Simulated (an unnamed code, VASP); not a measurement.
# Two plane-wave programs on SiC

Contents of INCAR:

```
SYSTEM = SiC
PREC = Accurate ; ENCUT = 600
EDIFF = 1E-6 ; ISMEAR = -1
SIGMA = 0.05 ; LREAL = .False.
LASPH = .True. ; NELM = 80
ALGO = Normal ; ISIF = 3
LWAVE = .False. ; LCHARG = .False.
GGA = PE ; ALDAC = 0.0
AGGAC = 0.0 ; IBRION = 2
NSW = 60 ; EDIFFG = -0.01
```

File KPOINTS:

```
regular mesh
0
Gamma
  10 10 3
  0 0 0
```

POSCAR

```
SiC
1.0
    3.0756941497      0.0000000000      0.0000000000
   -1.5378470748      2.6636292679      0.0000000000
    0.0000000000      0.0000000000     10.0706464800
Si C
4 4
Direct
    0.0000000000      0.0000000000      0.1878943800
    0.0000000000      0.0000000000      0.6878943800
    0.3333333333      0.6666666667      0.4378419800
    0.6666666667      0.3333333333      0.9378419800
    0.0000000000      0.0000000000      0.0004600500
    0.0000000000      0.0000000000      0.5004600500
    0.3333333333      0.6666666667      0.2498025900
    0.6666666667      0.3333333333      0.7498025900
```

The input input.yaml:

```yaml
crystal:
  lattice:
    - [3.0756941497, 0.0, 0.0]
    - [-1.5378470748, 2.6636292679, 0.0]
    - [0.0, 0.0, 10.07064648]
  atoms:
    - { symbol: Si, position: [0.0, 0.0, 0.18789438] }
    - { symbol: Si, position: [0.0, 0.0, 0.68789438] }
    - { symbol: Si, position: [0.3333333333, 0.6666666667, 0.43784198] }
    - { symbol: Si, position: [0.6666666667, 0.3333333333, 0.93784198] }
    - { symbol: C, position: [0.0, 0.0, 0.00046005] }
    - { symbol: C, position: [0.0, 0.0, 0.50046005] }
    - { symbol: C, position: [0.3333333333, 0.6666666667, 0.24980259] }
    - { symbol: C, position: [0.6666666667, 0.3333333333, 0.74980259] }
hamiltonian:
  xc: { exchange: pbe, correlation: none }
  pseudopotentials: { kind: paw }
kpoints:
  mp_grid: { grid: [10, 10, 3] }
scf:
  occupations: { method: fermi_dirac, width: 0.05 }
output:
  forces: true
  stress: true
  write_density: true
  write_potential: true
  elf: true
  volumetric_format: npy
relax:
  f_tol: 0.01
  max_steps: 40
  cell: { stress_tol: 0.05 }
```

Alike in both runs: task relaxation of cell and atoms; functional PBE exchange alone; k mesh 10 × 10 × 3; occupations fermi-dirac, width 0.05 eV; no spin polarisation.

|  | VASP | unnamed code |
| --- | --- | --- |
| version | VASP 6.6.1 | unnamed code |
| potentials or method | VASP PAW PBE potentials, release 64 (Si, C) | unnamed-code PAW |
| plane-wave cutoff (eV) | 600 | 420 |
| valence electrons in the cell | 32 | 32 |

The unnamed code gave:

| Quantity | Value |
| --- | --- |
| gap on the k mesh at the Fermi level, each at its own relaxed structure (eV) | 2.48 |
| relaxed volume (Å³/atom) | 11.40 |
| relaxed length of the cell vector where the two differ most in proportion (Å) | 10.417 |

Q: What did VASP give for the same quantities?

A: gap on the k mesh at the Fermi level, each at its own relaxed structure (eV): 2.48; relaxed volume (Å³/atom): 11.42; relaxed length of the cell vector where the two differ most in proportion (Å): 10.423.

VASP's potentials were made for PBE, not for PBE exchange alone.

Noted on the unnamed code's run: odd divisions of the mesh miss points on the zone boundary, where band edges often lie, so the gap on the mesh can be too wide; the plane-wave basis is chosen anew once the cell has moved, so the energies of steps on either side of that aren't comparable.

Cost of the runs:

|  | VASP | unnamed code |
| --- | --- | --- |
| wall time | not given | 72 s |
| run on | 1 core | 2 threads |
| processor | Intel Xeon Platinum 8488C (Sapphire Rapids) | Intel Xeon at 2.5 GHz (Skylake/Cascade Lake) |
| launch command | `mpirun -np 1 vasp_std > vasp.out` | `dft run input.yaml --threads 2 --pin off --max-ram 5120MiB --backend cpu --events-out ev --progress --plain --runs-dir out` |

Each run was timed once on a host shared with other jobs, which can slow it. The unnamed code's time covers its whole relaxation, of 9 steps. The unnamed code was a development build.
